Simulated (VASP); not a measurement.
Here is a VASP 6.6.1 calculation.

File INCAR:

```
ALGO     = Normal         # electronic algorithm
EDIFF    = 1E-6           # SCF threshold, eV
ENCUT    = 400            # plane-wave cutoff, eV
GGA      = PE             # functional
GGA_COMPAT= False        
ISIF     = 2              # what is computed and relaxed
ISMEAR   = 0              # smearing method
IVDW     = 12             # dispersion correction
LASPH    = True           # aspherical terms in the spheres
LCHARG   = True           # write CHGCAR
LELF     = True           # ELF
LREAL    = Auto         
LVHAR    = True         
LWAVE    = False          # write WAVECAR
NBANDS   = 163            # bands
NELECT   = 254.0        
NELM     = 120            # most SCF steps
PREC     = Accurate       # precision mode
SIGMA    = 0.02           # smearing width, eV
```

The input KPOINTS:

```
k-points
0
Gamma
  1 1 1
```

The input POSCAR:

```
Si
1.0
   10.8600000000      0.0000000000      0.0000000000
    0.0000000000     10.8600000000      0.0000000000
    0.0000000000      0.0000000000     10.8600000000
Si
63
Direct
    0.4615321363      0.0864681400     -0.0613160221
    0.6091459484      0.1380562615      0.1034575506
    0.7555818600      0.2564780847     -0.0000662063
    0.8804326888      0.3745058932      0.1306310313
    0.7329773481      0.0042719153      0.2348595764
    0.8668489871      0.1213694291      0.3666258748
    0.0002976980     -0.0005990792     -0.0012256906
    0.1274205341      0.1210936464      0.1246102210
    0.2671728361      0.2347827808      0.0037606814
    0.3775046041      0.3763395948      0.1278352670
    0.5007689687      0.5009750460     -0.0002000921
    0.6223204420      0.6281921731      0.1241723757
    0.7409545120      0.7575937385     -0.0021956722
    0.8706040516      0.8772596685      0.1231500921
    0.2508076427     -0.0043546041      0.2506853591
    0.3757977901      0.1243834254      0.3738527624
    0.5019116943      0.2529016575      0.2530033149
    0.6264025783      0.3773787293      0.3779566298
    0.7490023020      0.5027275322      0.2493033149
    0.8744548803      0.6252656538      0.3751471455
    0.4988637201      0.0008074586      0.5011188766
    0.6275363720      0.1265324125      0.6221633517
    0.7524287293      0.2511750460      0.4976688766
    0.8772255064      0.3743475138      0.6263166667
    0.7513091160      0.0028435543      0.7475744015
    0.8761713628      0.1260880295      0.8752054328
    0.0013904236      0.4970962247      0.0006764273
    0.1220469613      0.6279330571      0.1209775322
    0.2512369245      0.7526850829      0.0016212707
    0.3812338858      0.8785715470      0.1206134438
    0.0034320442      0.2459018416      0.2530762431
    0.1268765193      0.3731401473      0.3772594843
    0.2452680479      0.5018949355      0.2484911602
    0.3734275322      0.6189391344      0.3787818600
    0.4953767035      0.7478385820      0.2526755064
    0.6213508287      0.8766375691      0.3719352670
   -0.0067296501     -0.0022128913      0.4959541436
    0.1220299263      0.1200719153      0.6214593923
    0.2513993554      0.2463879374      0.5031837017
    0.3788642726      0.3577183241      0.6408080110
    0.4960953039      0.4916505525      0.5084638122
    0.6204933702      0.6283020258      0.6217921731
    0.7479011050      0.7517939227      0.4978118785
    0.8762611418      0.8702731123      0.6268465009
    0.2522277164      0.0077198895      0.7545769797
    0.5129042357      0.2332186004      0.7722686924
    0.6313074586      0.3801618785      0.8753897790
    0.7488409761      0.5056779926      0.7448881215
    0.8726375691      0.6258614180      0.8743506446
   -0.0029927256      0.7509303867      0.2492383978
    0.1230899632      0.8737582873      0.3751597606
   -0.0001444751      0.4993074586      0.4998053407
    0.1259383978      0.6215594843      0.6255402394
    0.2491832413      0.7480290976      0.5004105893
    0.3698537753      0.8768310313      0.6252688766
    0.0034579190      0.2474415285      0.7506095764
    0.1334215470      0.3650816759      0.8775394107
    0.2520841621      0.4956784530      0.7523130755
    0.3745846225      0.6254880295      0.8761047882
    0.4960876611      0.7527591160      0.7502188766
    0.6107780847      0.8913379374      0.8714927256
    0.0029575506      0.7467143646      0.7535914365
    0.1273710866      0.8762898711      0.8728858195
```

Potentials or basis: VASP PAW PBE potentials, release 64 (Si).

Run with:

```console
$ cat potpaw_PBE.64/Si/POTCAR > POTCAR
$ mpirun -np 1 vasp_gam > vasp.out
```

Task: Predict the largest force.

Result: 0.018 eV/Å.

Task: Predict the dispersion energy per atom.

Result: -0.316 eV.

Forces in eV/Å, atoms in the order of the input:
```
Si   0.007 -0.005  0.001
Si  -0.004  0.004  0.002
Si   0.003  0.001 -0.001
Si  -0.003 -0.004 -0.002
Si   0.000 -0.007 -0.002
Si  -0.001  0.005  0.000
Si  -0.001  0.002  0.003
Si   0.003  0.000  0.002
Si  -0.006  0.008  0.005
Si  -0.001 -0.002  0.000
Si   0.000 -0.001  0.002
Si   0.001  0.001  0.003
Si   0.000  0.001  0.000
Si   0.000 -0.001 -0.002
Si   0.005 -0.005 -0.007
Si  -0.001 -0.001  0.003
Si  -0.002  0.002  0.000
Si  -0.003  0.001  0.000
Si   0.002 -0.004 -0.001
Si  -0.001  0.000  0.000
Si   0.001  0.000  0.001
Si   0.004 -0.001  0.000
Si   0.002  0.000 -0.003
Si   0.001  0.000 -0.001
Si   0.000 -0.005 -0.001
Si   0.000 -0.002 -0.001
Si  -0.002  0.002  0.000
Si   0.002  0.003  0.001
Si   0.001  0.002 -0.001
Si   0.001 -0.008  0.010
Si  -0.001 -0.004 -0.001
Si  -0.001  0.002  0.002
Si   0.000 -0.005 -0.003
Si  -0.003 -0.001 -0.002
Si  -0.004 -0.002  0.004
Si  -0.002 -0.001  0.001
Si   0.001  0.002  0.005
Si  -0.001  0.007  0.002
Si   0.001 -0.002  0.000
Si   0.001  0.000 -0.001
Si   0.000  0.001  0.001
Si   0.000  0.002  0.003
Si   0.003  0.001 -0.002
Si   0.001  0.000  0.001
Si   0.001 -0.010 -0.007
Si   0.002  0.012 -0.013
Si   0.000  0.002  0.001
Si   0.000 -0.006  0.001
Si  -0.001  0.002 -0.002
Si  -0.001  0.001  0.001
Si  -0.002  0.003  0.000
Si   0.001  0.000  0.002
Si   0.002  0.002  0.001
Si   0.002  0.003 -0.003
Si   0.001  0.000  0.000
Si  -0.001 -0.001 -0.002
Si  -0.005  0.004 -0.001
Si   0.001 -0.004  0.000
Si  -0.001 -0.001 -0.003
Si   0.000  0.002 -0.001
Si  -0.004  0.002  0.000
Si   0.001  0.003  0.002
Si   0.001  0.001  0.004
```

Caveat: the k points lie up to 0.58 Å⁻¹ apart; the cell carries a net charge on a neutralising background, which shifts energy and pressure.

Time and hardware: the PBE+D3(BJ) single point behind this (63 atoms in its input) needed 5.3 min of wall time on one MPI rank of AMD EPYC 7R13. The host was shared, so the time is rough.
